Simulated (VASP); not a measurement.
# GaN in VASP: a series of runs, part 2 of 2

VASP 6.6.1. The steps go on from the part before.

**4. Single point, PBE+D3(BJ) (layers slid over each other)**

INCAR reads:

```
SYSTEM = GaN
PREC = Accurate
ENCUT = 520
EDIFF = 1E-6
ISMEAR = 0
SIGMA = 0.05
LREAL = .False.
LASPH = .True.
NELM = 120
ALGO = Normal
ISIF = 2
LWAVE = .False.
LCHARG = .True.
LDIPOL = .True.
IDIPOL = 3
DIPOL = 0.5 0.5 0.374
GGA = PE
IVDW = 12
LELF = .True.
LVHAR = .True.
LVACPOTAV = .True.
NBANDS = 26
GGA_COMPAT = .False.
NELMDL = -8
```

KPOINTS reads:

```
Automatic mesh
0
Gamma
  9 9 1
  0 0 0
```

POSCAR reads:

```
GaN
1.0
    3.2065727982      0.0000000000      0.0000000000
   -1.6032863991      2.7769735023      0.0000000000
    0.0000000000      0.0000000000     17.5000000000
Ga N
2 2
Direct
    0.3333333333      0.6666666667      0.2571428571
    1.0000000000      1.0000000000      0.4914285714
    0.6666666667      0.3333333333      0.2571428571
    0.6666666667      1.3333333333      0.4914285714
```

Potentials or basis: VASP PAW PBE potentials, release 64 (Ga_d, N).

The run is started by

```bash
> cat potpaw_PBE.64/Ga_d/POTCAR potpaw_PBE.64/N/POTCAR > POTCAR
> mpirun -np 1 vasp_std > vasp.out
```

OUTCAR:

```text
SYSTEM = GaN
   PREC = Accurate
   ENCUT = 520
   EDIFF = 1E-6
   ISMEAR = 0
   LREAL = .False.
   LASPH = .True.
   NELM = 120
   ISIF = 2
   GGA = PE
   IVDW = 12
   NELMDL = -8
 IVDW          = 12

 ion  position               nearest neighbor table
   1  0.333  0.667  0.257-   3 1.85   3 1.85   3 1.85
   2  0.000  0.000  0.491-   4 1.85   4 1.85   4 1.85
   3  0.667  0.333  0.257-   1 1.85   1 1.85   1 1.85
   4  0.667  0.333  0.491-   2 1.85   2 1.85   2 1.85

  LATTYP: Found a hexagonal cell.
 ALAT       =     3.2065727982
 C/A-ratio  =     5.4575402155

  Lattice vectors:

 A1 = (   3.2065727982,   0.0000000000,   0.0000000000)
 A2 = (  -1.6032863991,   2.7769735023,   0.0000000000)
 A3 = (   0.0000000000,   0.0000000000,  17.5000000000)

Analysis of symmetry for initial positions (statically):
=====================================================================
 Subroutine PRICEL returns:
 Original cell was already a primitive cell.

 Routine SETGRP: Setting up the symmetry group for a
 hexagonal supercell.

 Subroutine GETGRP returns: Found 12 space group operations
 (whereof  6 operations were pure point group operations)
 out of a pool of 24 trial point group operations.

The static configuration has the point symmetry C_3v.
 The point group associated with its full space group is D_3d.

Analysis of symmetry for dynamics (positions and initial velocities):
=====================================================================
 Subroutine PRICEL returns:
 Original cell was already a primitive cell.

 Routine SETGRP: Setting up the symmetry group for a
 hexagonal supercell.

 Subroutine GETGRP returns: Found 12 space group operations
 (whereof  6 operations were pure point group operations)
 out of a pool of 24 trial point group operations.

The dynamic configuration has the point symmetry C_3v.
 The point group associated with its full space group is D_3d.

[... 112 lines left out ...]
  Thomas-Fermi vector in A             =   2.137141
   LORBIT       =      0    0 simple, 1 ext, 2 COOP (PROOUT), +10 PAW based schemes
   GGA     = PE    functional components
   LHFCALC =     F    Hartree Fock is set to
   AEXX    =    0.0000 exact exchange contribution
   IVDW    =    12    specifies the selected vdW correction
   LEPSILON=     F    determine dielectric tensor
   LRPA    =     F    only Hartree local field effects (RPA)
 non-spin polarized calculation
 Gauss-broadening in eV      SIGMA  =   0.05
  energy-cutoff  :      520.00
  volume of cell :      155.83
 maximum number of plane-waves:      4254
 NGX is ok and might be reduce to    24
   NGX = 11   NGY = 11   NGZ = 65

 dipolmoment           0.000000      0.000000      0.000044 electrons x Angstroem

 number of electron      35.9999985 magnetization

 dipolmoment           0.000000      0.000000     -0.000005 electrons x Angstroem

 Free energy of the ion-electron system (eV)
  ---------------------------------------------------
  ext. energy  EPLUGINS =         0.00000000
  ---------------------------------------------------
  free energy    TOTEN  =       -22.90264368 eV

  energy without entropy =      -22.90264368  energy(sigma->0) =      -22.90264368

 E-fermi :  -1.8904     XC(G=0):  -4.5551

 val. band max:       -2.1744308044   @ k =   0.3333   0.3333   0.0000
 cond. band min:      -0.4266830911   @ k =   0.0000   0.0000   0.0000
 fundamental gap:      1.7477477133
 Fermi energy:        -1.8904074152

 k-point     1 :       0.0000    0.0000    0.0000
  band No.  band energies     occupation
      1     -17.5882      2.00000
      2     -17.5716      2.00000
      3     -15.6550      2.00000
      4     -15.6550      2.00000
      5     -15.6548      2.00000
      6     -15.6548      2.00000
[... 337 lines left out ...]
     25       7.6807      0.00000
     26       7.6808      0.00000

------------------------ aborting loop because EDIFF is reached ----------------------------------------

 Edisp (eV)   -0.47298

 E8    (eV) :    -0.1959

  FORCE on cell =-STRESS in cart. coord.  units (eV):
  Direction    XX          YY          ZZ          XY          YZ          ZX
  --------------------------------------------------------------------------------------
  -------------------------------------------------------------------------------------
  Total      -0.24190    -0.24190    -0.19253     0.00000     0.00000     0.00000
  in kB      -2.48714    -2.48714    -1.97948     0.00000     0.00000     0.00000
  external pressure =       -2.32 kB  Pullay stress =        0.00 kB

 VOLUME and BASIS-vectors are now :
 -----------------------------------------------------------------------------
  energy-cutoff  :      520.00
  volume of cell :      155.83
      direct lattice vectors                 reciprocal lattice vectors
     3.206572798  0.000000000  0.000000000     0.311859441  0.180052132  0.000000000
    -1.603286399  2.776973502  0.000000000     0.000000000  0.360104264  0.000000000
     0.000000000  0.000000000 17.500000000     0.000000000  0.000000000  0.057142857

 POSITION                                       TOTAL-FORCE (eV/Angst)
 -----------------------------------------------------------------------------------
     -0.00000      1.85132      4.50000        -0.000000     -0.000000      0.051586
      0.00000      0.00000      8.60000        -0.000000      0.000000     -0.051586
      1.60329      0.92566      4.50000        -0.000000      0.000000     -0.011762
      1.60329      0.92566      8.60000         0.000000     -0.000000      0.011762
 -----------------------------------------------------------------------------------
    total drift:                               -0.000000      0.000000     -0.000195

  FREE ENERGIE OF THE ION-ELECTRON SYSTEM (eV)
  ---------------------------------------------------
  free  energy   TOTEN  =       -23.3756208566 eV

  energy  without entropy=      -23.3756208566  energy(sigma->0) =      -23.37562086

 vacuum level on the upper side and lower side of the slab         3.007         3.007
```

Wall time 2 min (1 thread of Intel Xeon 8259CL, shared host); peak memory 0.28 GiB.

What came out:

```
Free energy                : -23.3756 eV
Largest force              : 0.052 eV/Å
Band gap on the k mesh     : 1.75 eV (least direct gap 2.16 eV)
Dispersion energy per atom : -0.118 eV
```

Forces on the atoms (eV/Å):
```
Ga   0.000  0.000  0.052
Ga   0.000  0.000 -0.052
N    0.000  0.000 -0.012
N    0.000  0.000  0.012
```

Caveat: the cell differs from its parent crystal (layers slid over each other).

**5. Single point, PBE+D3(BJ)**

INCAR reads:

```
  PREC = Accurate
  ENCUT = 520
  EDIFF = 1E-6
  ISMEAR = 0
  SIGMA = 0.05
  LREAL = False
  LASPH = True
  NELM = 120
  ALGO = Normal
  ISIF = 2
  LWAVE = False
  LCHARG = True
  LDIPOL = True
  IDIPOL = 3
  DIPOL = 0.5 0.5 0.374
  GGA = PE
  IVDW = 12
  LELF = True
  LVHAR = True
  LVACPOTAV = True
  NBANDS = 26
  GGA_COMPAT = False
  NELMDL = -8
```

KPOINTS reads:

```
regular mesh
0
Gamma
  9 9 1
```

POSCAR reads:

```
GaN
1.0
    3.2065727982      0.0000000000      0.0000000000
   -1.6032863991      2.7769735023      0.0000000000
    0.0000000000      0.0000000000     17.5000000000
Ga N
2 2
Direct
    0.3333333333      0.6666666667      0.2571428571
    0.6666666667      1.3333333333      0.4914285714
    0.6666666667      0.3333333333      0.2571428571
    0.3333333333      1.6666666667      0.4914285714
```

Potentials or basis: VASP PAW PBE potentials, release 64 (Ga_d, N).

The run is started by

```bash
> cat potpaw_PBE.64/Ga_d/POTCAR potpaw_PBE.64/N/POTCAR > POTCAR
> mpirun -np 1 vasp_std > vasp.out
```

OUTCAR:

```text
PREC = Accurate
   ENCUT = 520
   EDIFF = 1E-6
   ISMEAR = 0
   LREAL = False
   LASPH = True
   NELM = 120
   ISIF = 2
   GGA = PE
   IVDW = 12
   NELMDL = -8
 IVDW          = 12

 ion  position               nearest neighbor table
   1  0.333  0.667  0.257-   3 1.85   3 1.85   3 1.85
   2  0.667  0.333  0.491-   4 1.85   4 1.85   4 1.85
   3  0.667  0.333  0.257-   1 1.85   1 1.85   1 1.85
   4  0.333  0.667  0.491-   2 1.85   2 1.85   2 1.85

  LATTYP: Found a hexagonal cell.
 ALAT       =     3.2065727982
 C/A-ratio  =     5.4575402155

  Lattice vectors:

 A1 = (   3.2065727982,   0.0000000000,   0.0000000000)
 A2 = (  -1.6032863991,   2.7769735023,   0.0000000000)
 A3 = (   0.0000000000,   0.0000000000,  17.5000000000)

Analysis of symmetry for initial positions (statically):
=====================================================================
 Subroutine PRICEL returns:
 Original cell was already a primitive cell.

 Routine SETGRP: Setting up the symmetry group for a
 hexagonal supercell.

 Subroutine GETGRP returns: Found 12 space group operations
 (whereof  6 operations were pure point group operations)
 out of a pool of 24 trial point group operations.
[... 164 lines left out ...]
 cond. band min:      -0.3868986984   @ k =   0.0000   0.0000   0.0000
 fundamental gap:      1.9257559319
 Fermi energy:        -2.0731180829

 k-point     1 :       0.0000    0.0000    0.0000
  band No.  band energies     occupation
      1     -17.5839      2.00000
      2     -17.5687      2.00000
      3     -15.6470      2.00000
      4     -15.6470      2.00000
      5     -15.6470      2.00000
      6     -15.6470      2.00000
[... 337 lines left out ...]
     25       6.9503      0.00000
     26       8.2907      0.00000

------------------------ aborting loop because EDIFF is reached ----------------------------------------

 Edisp (eV)   -0.47272

 E8    (eV) :    -0.1957

  FORCE on cell =-STRESS in cart. coord.  units (eV):
  Direction    XX          YY          ZZ          XY          YZ          ZX
  --------------------------------------------------------------------------------------
  -------------------------------------------------------------------------------------
  Total      -0.12329    -0.12329    -0.53708     0.00000     0.00000    -0.00000
  in kB      -1.26760    -1.26760    -5.52204     0.00000     0.00000    -0.00000
  external pressure =       -2.69 kB  Pullay stress =        0.00 kB

 VOLUME and BASIS-vectors are now :
 -----------------------------------------------------------------------------
  energy-cutoff  :      520.00
  volume of cell :      155.83
      direct lattice vectors                 reciprocal lattice vectors
     3.206572798  0.000000000  0.000000000     0.311859441  0.180052132  0.000000000
    -1.603286399  2.776973502  0.000000000     0.000000000  0.360104264  0.000000000
     0.000000000  0.000000000 17.500000000     0.000000000  0.000000000  0.057142857

 POSITION                                       TOTAL-FORCE (eV/Angst)
 -----------------------------------------------------------------------------------
     -0.00000      1.85132      4.50000         0.000000     -0.000000      0.104873
      1.60329      0.92566      8.60000         0.000000      0.000000     -0.104873
      1.60329      0.92566      4.50000        -0.000000     -0.000000      0.019419
     -0.00000      1.85132      8.60000         0.000000     -0.000000     -0.019419
 -----------------------------------------------------------------------------------
    total drift:                               -0.000000      0.000000     -0.000237

  FREE ENERGIE OF THE ION-ELECTRON SYSTEM (eV)
  ---------------------------------------------------
  free  energy   TOTEN  =       -23.4118707935 eV

  energy  without entropy=      -23.4118707935  energy(sigma->0) =      -23.41187079

 vacuum level on the upper side and lower side of the slab         2.998         2.998
```

OSZICAR:

```text
N       E                     dE             d eps       ncg     rms          rms(c)
DAV:   1     0.318023599147E+03    0.31802E+03   -0.17168E+04   626   0.162E+03
DAV:   2     0.284462901427E+02   -0.28958E+03   -0.27177E+03   732   0.415E+02
DAV:   3    -0.254830191386E+02   -0.53929E+02   -0.53274E+02   778   0.152E+02
[... 15 lines left out ...]
DAV:  19    -0.229389846460E+02   -0.43239E-03   -0.70230E-05   694   0.507E-02    0.127E-02
DAV:  20    -0.229390943471E+02   -0.10970E-03   -0.14285E-05   676   0.251E-02    0.761E-03
DAV:  21    -0.229391337522E+02   -0.39405E-04   -0.58450E-06   624   0.288E-02    0.932E-04
DAV:  22    -0.229391495664E+02   -0.15814E-04   -0.27409E-06   562   0.909E-03    0.167E-03
DAV:  23    -0.229391499686E+02   -0.40216E-06   -0.22511E-07   536   0.602E-03
   1 F= -.23411871E+02 E0= -.23411871E+02  d E =-.149488E-12
```

stdout:

```text
POSCAR found type information on POSCAR GaN
 POSCAR found :  2 types and       4 ions
 scaLAPACK will be used
 LDA part: xc-table for (Slater+PW92), standard interpolation
 POSCAR, INCAR and KPOINTS ok, starting setup
 FFT: planning ... GRIDC
 FFT: planning ... GRID_SOFT
 FFT: planning ... GRID
 WAVECAR not read
 entering main loop
 -----------------------------------------------------------------------------
|                                                                             |
|           W    W    AA    RRRRR   N    N  II  N    N   GGGG   !!!           |
|           W    W   A  A   R    R  NN   N  II  NN   N  G    G  !!!           |
|           W    W  A    A  R    R  N N  N  II  N N  N  G       !!!           |
|           W WW W  AAAAAA  RRRRR   N  N N  II  N  N N  G  GGG   !            |
|           WW  WW  A    A  R   R   N   NN  II  N   NN  G    G                |
|           W    W  A    A  R    R  N    N  II  N    N   GGGG   !!!           |
|                                                                             |
|     Did not find any points to average over, which means that no vacuum     |
|     field-free region was found. Please increase the size of  your cell     |
|     in the dimension of the dipole correction to obtain accurate            |
|     workfunction values.                                                    |
|                                                                             |
 -----------------------------------------------------------------------------
```

Run time: 2.6 min. Hardware: 1 thread of Intel Xeon 8259CL, shared host; peak memory 0.27 GiB.

What came out:

```
Free energy                : -23.4119 eV
Largest force              : 0.105 eV/Å
Band gap on the k mesh     : 1.93 eV (least direct gap 2.20 eV)
Dispersion energy per atom : -0.118 eV
```

Forces on the atoms (eV/Å):
```
Ga   0.000  0.000  0.105
Ga   0.000  0.000 -0.105
N    0.000  0.000  0.019
N    0.000  0.000 -0.019
```

**6. Overview**

| cell | gap on the mesh (eV) | largest force (eV/Å) |
| --- | --- | --- |
| as given, atomic positions A | 1.88 | 0.07 |
| as given, atomic positions B | 1.93 | 0.10 |
| as given, atomic positions C | 1.75 | 0.05 |

Alike in all rows: task single point; level PBE+D3(BJ); potentials or basis VASP PAW PBE potentials, release 64 (Ga_d, N); no spin polarisation; k mesh 9 × 9 × 1; cutoff (eV) 520; smearing gaussian 0.05 eV.

Absolute energies hang on the potentials; compare differences alone.
